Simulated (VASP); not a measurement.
Input of a VASP 6.6.1 run:

INCAR

```
SYSTEM = BeH2
PREC     = Accurate       ! precision mode
ENCUT    = 600            ! plane-wave cutoff, eV
EDIFF    = 1E-6           ! SCF threshold, eV
ISMEAR   = -1             ! smearing method
SIGMA    = 0.02           ! smearing width, eV
LREAL    = .FALSE.        ! projectors in reciprocal space
LASPH    = .TRUE.         ! aspherical terms in the spheres
NELM     = 120            ! most SCF steps
ALGO     = Normal         ! electronic algorithm
ISIF     = 2              ! what is computed and relaxed
LWAVE    = .FALSE.        ! write WAVECAR
LCHARG   = .FALSE.        ! write CHGCAR
GGA      = PE             ! functional
NBANDS   = 9              ! bands
GGA_COMPAT= .FALSE.
```

KPOINTS

```
Automatic mesh
0
G
  6 6 6
  0 0 0
```

POSCAR

```
BeH2
1.0
    0.0000000000      1.9749473532      1.9749473532
    1.9749473532      0.0000000000      1.9749473532
    1.9749473532      1.9749473532      0.0000000000
Be H
1 2
Direct
    0.0000000000      0.0000000000      0.0000000000
    0.2500000000      0.2500000000      0.2500000000
    0.7500000000      0.7500000000      0.7500000000
```

Potentials or basis: VASP PAW PBE potentials, release 64 (Be, H).

Run with:

```sh
$ cat potpaw_PBE.64/Be/POTCAR potpaw_PBE.64/H/POTCAR > POTCAR
$ mpirun -np 1 vasp_std > vasp.out
```

Task: What does it give for the band gap on the k mesh?

Result: Zero (band 2 reaches 9.26 eV, above the bottom of band 3 at 4.38 eV).

Task: What does it give for the pressure?

Result: 0.0 GPa.

Caveat: the k points lie up to 0.46 Å⁻¹ apart.

Time and hardware: the PBE single point behind this (3 atoms in its input) took 4.8 s of wall time on one MPI rank of Intel Xeon 8259CL. The host was shared with other jobs, which can slow a run.
